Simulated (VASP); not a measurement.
A run of VASP 6.6.1 is set up as follows.

The input INCAR:

```
SYSTEM = GaSi11N15
ALGO     = Normal         ! electronic algorithm
EDIFF    = 1E-6           ! SCF threshold, eV
ENCUT    = 520            ! plane-wave cutoff, eV
GGA      = PE             ! functional
GGA_COMPAT= .FALSE.      
ISIF     = 2              ! what is computed and relaxed
ISMEAR   = -1             ! smearing method
LASPH    = .TRUE.         ! aspherical terms in the spheres
LCHARG   = .FALSE.        ! write CHGCAR
LREAL    = .FALSE.        ! projectors in reciprocal space
LWAVE    = .FALSE.        ! write WAVECAR
NBANDS   = 85             ! bands
NELECT   = 130.0        
NELM     = 120            ! most SCF steps
PREC     = Accurate       ! precision mode
SIGMA    = 0.01           ! smearing width, eV
```

The input KPOINTS:

```
k-points
0
G
  1 1 1
  0 0 0
```

POSCAR

```
GaSi11N15
1.0
    7.6633883300      0.0000000000      0.0000000000
   -3.8316941700      6.6366889800      0.0000000000
    0.0000000000      0.0000000000      5.8522780000
Si N Ga
11 15 1
Direct
    0.2251783895      0.8200369809      0.3736499370
    0.3993901317      0.2308247853      0.1252654216
    0.8243014078      0.5986285547      0.1253327962
    0.1757128301      0.4051178250      0.3745326044
    0.5970270811      0.7696684211      0.3765356884
    0.7719830450      0.1739235801      0.1252935949
    0.2251310539      0.8199164659      0.8771248158
    0.8202423795      0.5901341044      0.6253057760
    0.1756975990      0.4050461885      0.8760099851
    0.5970420761      0.7696828228      0.8740739544
    0.7822987920      0.1700225203      0.6252777596
    0.3340307005      0.6696919036      0.3826757235
    0.6649632049      0.3338878900      0.1253157644
    0.9647710609      0.6678839513      0.3781788723
    0.2996669545      0.9688846536      0.1253208320
    0.6663217424      0.7006273726      0.1252999328
    0.3262930863      0.2997769848      0.3656620494
    0.0315278897      0.3421178177      0.1252794963
    0.7059834807      0.0317279464      0.3743322271
    0.3340286121      0.6696372666      0.8679596841
    0.9647518729      0.6678194023      0.8724608639
    0.6757984152      1.3247958010      0.6252499829
    0.6679969797      0.6985167315      0.6253099561
    0.3261606264      0.2995777598      0.8848371062
    0.0394805618      0.3267156045      0.6252670334
    0.7059711184      0.0317420410      0.8762394925
    0.3856312173      0.1957923852      0.6252261977
```

Potentials or basis: VASP PAW PBE potentials, release 64 (Si, N, Ga_d).

The run is started by

```console
$ cat potpaw_PBE.64/Si/POTCAR potpaw_PBE.64/N/POTCAR potpaw_PBE.64/Ga_d/POTCAR > POTCAR
$ mpirun -np 1 vasp_gam > vasp.out
```

Task: Estimate the largest force.

Result: 0.049 eV/Å.

Forces on the atoms (eV/Å):
```
Si  -0.004 -0.020 -0.023
Si   0.023 -0.002  0.000
Si   0.000 -0.002 -0.001
Si  -0.004  0.010  0.015
Si   0.001 -0.012  0.005
Si  -0.013  0.002  0.000
Si  -0.003 -0.017  0.020
Si   0.003  0.003  0.000
Si  -0.004  0.011 -0.014
Si   0.001 -0.012 -0.005
Si  -0.005  0.007  0.000
N    0.011 -0.002  0.002
N    0.004 -0.002 -0.001
N   -0.021 -0.007  0.024
N    0.008  0.048  0.000
N   -0.003  0.003  0.000
N    0.005 -0.017  0.003
N    0.009 -0.001  0.000
N    0.004  0.006  0.008
N    0.012 -0.003 -0.002
N   -0.022 -0.007 -0.023
N    0.013 -0.008  0.001
N    0.001  0.009  0.000
N    0.005 -0.016 -0.002
N   -0.006  0.000  0.000
N    0.004  0.005 -0.007
Ga  -0.018  0.027  0.001
```

Caveat: the k points lie up to 1.07 Å⁻¹ apart; the cell carries a net charge on a neutralising background, which shifts energy and pressure.

Cost: the PBE single point behind this (27 atoms in its input) took 73 s of wall time on one MPI rank of Intel Xeon Platinum 8375C (Ice Lake). The host was shared, so the time is rough.
